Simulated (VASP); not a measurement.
# ScAl3 (Pm-3m) in VASP: a series of runs, part 2 of 3

VASP 6.6.1.

## Step 3: Single point, PBEsol (17.37 Å³/atom)

This run uses another cell than the first one, of 17.37 Å³/atom.

Contents of INCAR:

```
SYSTEM = ScAl3
PREC = Accurate ; ENCUT = 500
EDIFF = 1E-6 ; ISMEAR = 0
SIGMA = 0.1 ; LREAL = .FALSE.
LASPH = .TRUE. ; NELM = 120
ALGO = Normal ; ISIF = 2
LWAVE = .FALSE. ; LCHARG = .TRUE.
GGA = PS ; LELF = .TRUE.
LVHAR = .TRUE. ; NBANDS = 18
GGA_COMPAT = .FALSE.
```

Contents of KPOINTS:

```
Automatic mesh
0
G
  10 10 10
  0 0 0
```

Contents of POSCAR:

```
ScAl3
1.0
    4.1112957714      0.0000000000      0.0000000000
    0.0000000000      4.1112957714      0.0000000000
    0.0000000000      0.0000000000      4.1112957714
Sc Al
1 3
Direct
    0.0000000000      0.0000000000      0.0000000000
    0.5000000000      0.0000000000      0.5000000000
    0.0000000000      0.5000000000      0.5000000000
    0.5000000000      0.5000000000      0.0000000000
```

Potentials or basis: VASP PAW PBE potentials, release 64 (Sc_sv, Al).

On the command line:

```console
> cat potpaw_PBE.64/Sc_sv/POTCAR potpaw_PBE.64/Al/POTCAR > POTCAR
> mpirun -np 1 vasp_std > vasp.out
```

OUTCAR:

```text
SYSTEM = ScAl3
   PREC = Accurate
   ENCUT = 500
   EDIFF = 1E-6
   ISMEAR = 0
   LREAL = .FALSE.
   LASPH = .TRUE.
   NELM = 120
   ISIF = 2
   GGA = PS

 ion  position               nearest neighbor table
   1  0.000  0.000  0.000-   2 2.91   3 2.91   4 2.91   2 2.91   3 2.91   3 2.91   4 2.91   3 2.91
                             2 2.91   4 2.91   2 2.91   4 2.91
   2  0.500  0.000  0.500-   1 2.91   3 2.91   4 2.91   1 2.91   4 2.91   3 2.91   4 2.91   4 2.91
                             1 2.91   3 2.91   1 2.91   3 2.91
   3  0.000  0.500  0.500-   1 2.91   2 2.91   4 2.91   1 2.91   4 2.91   1 2.91   2 2.91   1 2.91
                             2 2.91   4 2.91   4 2.91   2 2.91
   4  0.500  0.500  0.000-   1 2.91   2 2.91   3 2.91   2 2.91   3 2.91   1 2.91   2 2.91   2 2.91
                             1 2.91   3 2.91   3 2.91   1 2.91

  LATTYP: Found a simple cubic cell.
 ALAT       =     4.1112957714

  Lattice vectors:

 A1 = (   4.1112957714,   0.0000000000,   0.0000000000)
 A2 = (   0.0000000000,   4.1112957714,   0.0000000000)
 A3 = (   0.0000000000,   0.0000000000,   4.1112957714)

Analysis of symmetry for initial positions (statically):
=====================================================================
 Subroutine PRICEL returns:
 Original cell was already a primitive cell.

 Routine SETGRP: Setting up the symmetry group for a
 simple cubic supercell.

 Subroutine GETGRP returns: Found 48 space group operations
 (whereof 48 operations were pure point group operations)
 out of a pool of 48 trial point group operations.

The static configuration has the point symmetry O_h .

Analysis of symmetry for dynamics (positions and initial velocities):
=====================================================================
 Subroutine PRICEL returns:
 Original cell was already a primitive cell.

 Routine SETGRP: Setting up the symmetry group for a
 simple cubic supercell.

 Subroutine GETGRP returns: Found 48 space group operations
 (whereof 48 operations were pure point group operations)
 out of a pool of 48 trial point group operations.

The dynamic configuration has the point symmetry O_h .

 Subroutine INISYM returns: Found 48 space group operations
 (whereof 48 operations are pure point group operations),
 and found     1 'primitive' translations

----------------------------------------------------------------------------------------

                                     Primitive cell

  volume of cell :      69.4922

  direct lattice vectors                    reciprocal lattice vectors
     4.111295771  0.000000000  0.000000000     0.243232318  0.000000000  0.000000000
     0.000000000  4.111295771  0.000000000     0.000000000  0.243232318  0.000000000
     0.000000000  0.000000000  4.111295771     0.000000000  0.000000000  0.243232318

  length of vectors
     4.111295771  4.111295771  4.111295771     0.243232318  0.243232318  0.243232318

  position of ions in fractional coordinates (direct lattice)
     0.000000000  0.000000000  0.000000000
     0.500000000  0.000000000  0.500000000
     0.000000000  0.500000000  0.500000000
     0.500000000  0.500000000  0.000000000

  ion indices of the primitive-cell ions
   primitive index   ion index
                 1           1
                 2           2
                 3           3
                 4           4

[... 30 lines left out ...]
  0.200000  0.000000  0.000000      6.000000
  0.300000  0.000000  0.000000      6.000000
  0.400000  0.000000  0.000000      6.000000
  0.500000  0.000000  0.000000      3.000000
[... 16 lines left out ...]
  0.200000  0.100000  0.100000     24.000000
  0.300000  0.100000  0.100000     24.000000
 [... further k-points ...]
   k-points           NKPTS =     56   k-points in BZ     NKDIM =     56   number of bands    NBANDS=     18
   number of dos      NEDOS =    301   number of ions     NIONS =      4
   total plane-waves  NPLWV =  27000
   dimension x,y,z NGX =    30 NGY =   30 NGZ =   30
   dimension x,y,z NGXF=    60 NGYF=   60 NGZF=   60
   ions per type =               1   3
   NGX,Y,Z   is equivalent  to a cutoff of  12.13, 12.13, 12.13 a.u.
   NGXF,Y,Z  is equivalent  to a cutoff of  24.26, 24.26, 24.26 a.u.
 SYSTEM =  ScAl3
   PREC   = accura    normal or accurate (medium, high low for compatibility)
   ISTART =      0    job   : 0-new  1-cont  2-samecut
   ICHARG =      2    charge: 1-file 2-atom 10-const
   ISPIN  =      1    spin polarized calculation?
   LNONCOLLINEAR =      F non collinear calculations
   LSORBIT =      F    spin-orbit coupling
   LASPH  =      T    aspherical Exc in radial PAW
   ENCUT  =  500.0 eV  36.75 Ry    6.06 a.u.   7.50  7.50  7.50*2*pi/ulx,y,z
   NELM   =    120;   NELMIN=  2; NELMDL= -5     # of ELM steps
   EDIFF  = 0.1E-05   stopping-criterion for ELM
   LREAL  =      F    real-space projection
   EDIFFG = 0.1E-04   stopping-criterion for IOM
   NSW    =      0    number of steps for IOM
   IBRION =     -1    ionic relax: 0-MD 1-quasi-New 2-CG
   NFREE  =      0    steps in history (QN), initial steepest desc. (CG)
   ISIF   =      2    stress and relaxation
   ISYM   =      2    0-nonsym 1-usesym 2-fastsym
   POTIM  = 0.5000    time-step for ionic-motion
   TEBEG  =    0.0;   TEEND  =   0.0 temperature during run
   PSTRESS=    0.0 pullay stress
   NELECT =      20.0000    total number of electrons
   NUPDOWN=      -1.0000    fix difference up-down
   EMIN   =  10.00;   EMAX   =-10.00  energy-range for DOS
   EFERMI =   0.00;   METHOD = LEGACY
   ISMEAR =     0;   SIGMA  =   0.10  broadening in eV -4-tet -1-fermi 0-gaus
   EFERMI_NEDOS =   21; number of points for ismear=-14 and -15
   IALGO  =     38    algorithm
   IMIX   =      4    mixing-type and parameters
     AMIX     =   0.40;   BMIX     =  1.00
     AMIX_MAG =   1.60;   BMIX_MAG =  1.00
  volume/ion in A,a.u.               =      17.37       117.24
  Fermi-wavevector in a.u.,A,eV,Ry     =   1.080868  2.042545 15.895363  1.168276
  Thomas-Fermi vector in A             =   2.216870
   LORBIT       =      0    0 simple, 1 ext, 2 COOP (PROOUT), +10 PAW based schemes
   GGA     = PS    functional components
   LHFCALC =     F    Hartree Fock is set to
   AEXX    =    0.0000 exact exchange contribution
   IVDW    =     0    specifies the selected vdW correction
   LEPSILON=     F    determine dielectric tensor
   LRPA    =     F    only Hartree local field effects (RPA)
 non-spin polarized calculation
 Gauss-broadening in eV      SIGMA  =   0.10
  energy-cutoff  :      500.00
  volume of cell :       69.49
 maximum number of plane-waves:      1791
 NGX is ok and might be reduce to    30

 number of electron      19.9999996 magnetization

 Free energy of the ion-electron system (eV)
  ---------------------------------------------------
  ext. energy  EPLUGINS =         0.00000000
  ---------------------------------------------------
  free energy    TOTEN  =       -20.75152381 eV

  energy without entropy =      -20.74517834  energy(sigma->0) =      -20.74835107

 E-fermi :   7.0594     XC(G=0): -10.4319

 val. band max:        7.0061302601   @ k =   0.5000   0.1000   0.1000
 cond. band min:       7.0665366058   @ k =   0.3000   0.0000   0.0000
 fundamental gap:      0.0604063457
 Fermi energy:         7.0593774710

 k-point     1 :       0.0000    0.0000    0.0000
  band No.  band energies     occupation
      1     -41.7539      2.00000
      2     -20.5456      2.00000
      3     -20.5456      2.00000
      4     -20.5456      2.00000
      5      -2.8841      2.00000
      6       4.4433      2.00000
[... 481 lines left out ...]
      5      -1.9102      2.00000
      6       1.5574      2.00000
[... 10 lines left out ...]
     17      11.7956      0.00000
     18      12.5523      0.00000

 [... further k-points ...]

------------------------ aborting loop because EDIFF is reached ----------------------------------------

  FORCE on cell =-STRESS in cart. coord.  units (eV):
  Direction    XX          YY          ZZ          XY          YZ          ZX
  --------------------------------------------------------------------------------------
  -------------------------------------------------------------------------------------
  Total       -1.0670930     -1.0670930     -1.0670930      0.0000000      0.0000000      0.0000000
  in kB      -24.6023550    -24.6023550    -24.6023550      0.0000000      0.0000000      0.0000000
  external PRESSURE =     -24.6023550 kB  Pullay stress =       0.0000000 kB

 VOLUME and BASIS-vectors are now :
 -----------------------------------------------------------------------------
  energy-cutoff  :      500.00
  volume of cell :       69.49
      direct lattice vectors                 reciprocal lattice vectors
     4.111295771  0.000000000  0.000000000     0.243232318  0.000000000  0.000000000
     0.000000000  4.111295771  0.000000000     0.000000000  0.243232318  0.000000000
     0.000000000  0.000000000  4.111295771     0.000000000  0.000000000  0.243232318

 POSITION                                       TOTAL-FORCE (eV/Angst)
 -----------------------------------------------------------------------------------
      0.00000      0.00000      0.00000         0.000000      0.000000      0.000000
      2.05565      0.00000      2.05565         0.000000      0.000000      0.000000
      0.00000      2.05565      2.05565         0.000000      0.000000      0.000000
      2.05565      2.05565      0.00000         0.000000      0.000000      0.000000
 -----------------------------------------------------------------------------------
    total drift:                                0.000000     -0.000000      0.000000

  FREE ENERGIE OF THE ION-ELECTRON SYSTEM (eV)
  ---------------------------------------------------
  free  energy   TOTEN  =       -20.7515238078 eV

  energy  without entropy=      -20.7451783413  energy(sigma->0) =      -20.74835107
```

OSZICAR:

```text
N       E                     dE             d eps       ncg     rms          rms(c)
DAV:   1     0.103367609462E+03    0.10337E+03   -0.81104E+03  2024   0.974E+02
DAV:   2    -0.170555324790E+02   -0.12042E+03   -0.11732E+03  2034   0.286E+02
DAV:   3    -0.217285759095E+02   -0.46730E+01   -0.44714E+01  3112   0.540E+01
DAV:   4    -0.218311461673E+02   -0.10257E+00   -0.10210E+00  3130   0.778E+00
DAV:   5    -0.218329308380E+02   -0.17847E-02   -0.17845E-02  2964   0.930E-01    0.897E+00
DAV:   6    -0.208352747083E+02    0.99766E+00   -0.37559E+00  3020   0.203E+01    0.309E+00
DAV:   7    -0.207802688844E+02    0.55006E-01   -0.12985E-01  3040   0.262E+00    0.185E+00
DAV:   8    -0.207523446756E+02    0.27924E-01   -0.48422E-02  3238   0.180E+00    0.314E-01
DAV:   9    -0.207519904015E+02    0.35427E-03   -0.99529E-03  3132   0.112E+00    0.203E-01
DAV:  10    -0.207515340463E+02    0.45636E-03   -0.15656E-03  3286   0.398E-01    0.581E-02
DAV:  11    -0.207515514596E+02   -0.17413E-04   -0.85256E-05  3168   0.691E-02    0.408E-02
DAV:  12    -0.207515234034E+02    0.28056E-04   -0.12556E-04  2952   0.122E-01    0.405E-03
DAV:  13    -0.207515238078E+02   -0.40434E-06   -0.27052E-06  2590   0.126E-02
   1 F= -.20751524E+02 E0= -.20748351E+02  d E =-.634547E-02
```

It took 44 s on 1 thread of Intel Xeon (Emerald Rapids), shared host; peak memory 0.21 GiB.

What came out:

```yaml
Free_energy: -20.7515 eV
Pressure: -2.5 GPa
Band_gap_on_the_k_mesh: zero (bands 10 and 11 overlap by 3.71 eV)
```

Caveat: the PAW data sets were made with another functional, which shifts forces and pressure a little.

(Continued in part 3 of 3.)

The gap in the log of VASP goes by the Fermi energy; the results here count the filled bands.